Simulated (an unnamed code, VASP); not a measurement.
**Two plane-wave programs on TePtS**

```
Pt S Te
1.0
     3.77339    0.00000    0.00000
    -1.88669    3.23517    0.00000
     0.00000    0.00000   30.10577
Pt S Te
1 1 1
Direct
  0.00022 0.00043 0.30158
  0.33426 0.66853 0.34182
  0.66552 0.33104 0.25345
```

Change from the starting cell: uniaxial_y strain -1.0%.

Alike in both runs: task single point; functional r2SCAN; k mesh 12 × 12 × 1; no spin polarisation.

|  | VASP | unnamed code |
| --- | --- | --- |
| version | VASP 6.6.1 | unnamed code |
| potentials or method | VASP PAW PBE potentials, release 64 (Pt, S, Te) | plane waves, PAW |
| plane-wave cutoff (eV) | 520 | 500 |
| occupations | gaussian, width 0.01 eV | fixed |
| valence electrons in the cell | 22 | 40 |

VASP gave:

```
gap on the k mesh at the Fermi level (eV) : 1.03
rms of the force components (eV/Å)        : 0.008
```

What did the unnamed code give for the same quantities?

gap on the k mesh at the Fermi level (eV): 1.03; rms of the force components (eV/Å): 0.000.

VASP's potentials were made for PBE, not for r2SCAN. Atom by atom the forces differ by 0.008 eV/Å (rms over components). VASP's potentials hold 22 valence electrons a cell and the unnamed code's 40, so a difference there can come from the potentials and not from the codes. The unnamed code's warnings: xc potential rough in thin density.

Neither program's run includes spin-orbit coupling.

Cost of the runs:

|  | VASP | unnamed code |
| --- | --- | --- |
| wall time | not given | 29 s |
| run on | 1 core | 4 threads |
| processor | AMD EPYC 7R13 (Zen 3) | Arm Neoverse V2 |
| launch command | `mpirun -np 1 vasp_std > vasp.out` | `dft run input.yaml --threads 4 --pin off --max-ram 5529MiB --backend cpu --events-out ev --progress --plain --runs-dir out` |

Each run was timed once on a shared host, so it is rough. A run may also have computed things that aren't shown. The unnamed code was a development build.
